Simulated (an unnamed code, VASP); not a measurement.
**One calculation of PbSe2, two programs**

POSCAR

```
PbSe2
1.0
    6.6229628169      0.0000000000      0.0000000000
    0.0000000000      6.6229628169      0.0000000000
    0.0000000000      0.0000000000      4.2362705455
Pb Se
2 4
Direct
    0.0000000000      0.0000000000      0.0000000000
    0.5000000000      0.5000000000      0.5000000000
    0.3034964799      0.3034964799      0.0000000000
    0.1965035201      0.8034964799      0.5000000000
    0.8034964799      0.1965035201      0.5000000000
    0.6965035201      0.6965035201      0.0000000000
```

INCAR.step1

```
SYSTEM = PbSe2
PREC = Accurate ; ENCUT = 550
ISMEAR = -1 ; SIGMA = 0.02
LREAL = .FALSE. ; LASPH = .TRUE.
NELM = 120 ; NBANDS = 35
GGA = PE ; ALGO = Normal
EDIFF = 1E-5 ; LWAVE = .TRUE.
LCHARG = .FALSE. ; GGA_COMPAT = .FALSE.
```

Contents of INCAR.step2:

```
SYSTEM = PbSe2
PREC = Accurate ; ENCUT = 550
EDIFF = 1E-6 ; ISMEAR = -1
SIGMA = 0.02 ; LREAL = .FALSE.
LASPH = .TRUE. ; NELM = 120
ALGO = Normal ; ISIF = 2
LWAVE = .FALSE. ; LCHARG = .FALSE.
METAGGA = R2SCAN ; LMIXTAU = .TRUE.
NBANDS = 35 ; ISTART = 1
GGA_COMPAT = .FALSE.
```

KPOINTS

```
Automatic mesh
0
G
  4 4 6
  0 0 0
```

Input for the unnamed code:

```yaml
crystal:
  lattice:
    - [6.6229628169, 0.0, 0.0]
    - [0.0, 6.6229628169, 0.0]
    - [0.0, 0.0, 4.2362705455]
  atoms:
    - { symbol: Pb, position: [0.0, 0.0, 0.0] }
    - { symbol: Pb, position: [0.5, 0.5, 0.5] }
    - { symbol: Se, position: [0.3034964799, 0.3034964799, 0.0] }
    - { symbol: Se, position: [0.1965035201, 0.8034964799, 0.5] }
    - { symbol: Se, position: [0.8034964799, 0.1965035201, 0.5] }
    - { symbol: Se, position: [0.6965035201, 0.6965035201, 0.0] }
kpoints:
  mp_grid: { grid: [4, 4, 6] }
hamiltonian:
  xc: r2scan
scf:
  occupations: { method: fermi_dirac, width: 0.02 }
  n_extra_bands: 5
output:
  forces: true
  stress: true
  eigenvalues: true
```

Alike in both runs: task single point; functional r2SCAN; k mesh 4 × 4 × 6; occupations fermi-dirac, width 0.02 eV; no spin polarisation.

```csv
,VASP,unnamed code
version,VASP 6.6.1,unnamed code
potentials or method,"VASP PAW PBE potentials, release 64 (Pb_d, Se)","plane waves, PAW"
plane-wave cutoff (eV),550,500
valence electrons in the cell,52,92
```

```tsv
	VASP	unnamed code	unnamed code less VASP
pressure (GPa)	0.1	0.0	-0.05
```

VASP's potentials were made for PBE, not for r2SCAN. VASP's potentials hold 52 valence electrons a cell and the unnamed code's 92, so a difference there can come from the potentials and not from the codes.

Spin-orbit coupling is off throughout.

Run times:

- unnamed code: 16 s of wall time on 2 threads of an Arm Neoverse V1, started by `dft run input.yaml --threads 2 --pin off --max-ram 3686MiB --backend cpu --events-out ev --progress --plain --runs-dir out`.

Each run was timed once on a shared host, so it is rough. A run may also have computed things that aren't shown. The unnamed code was a development build.
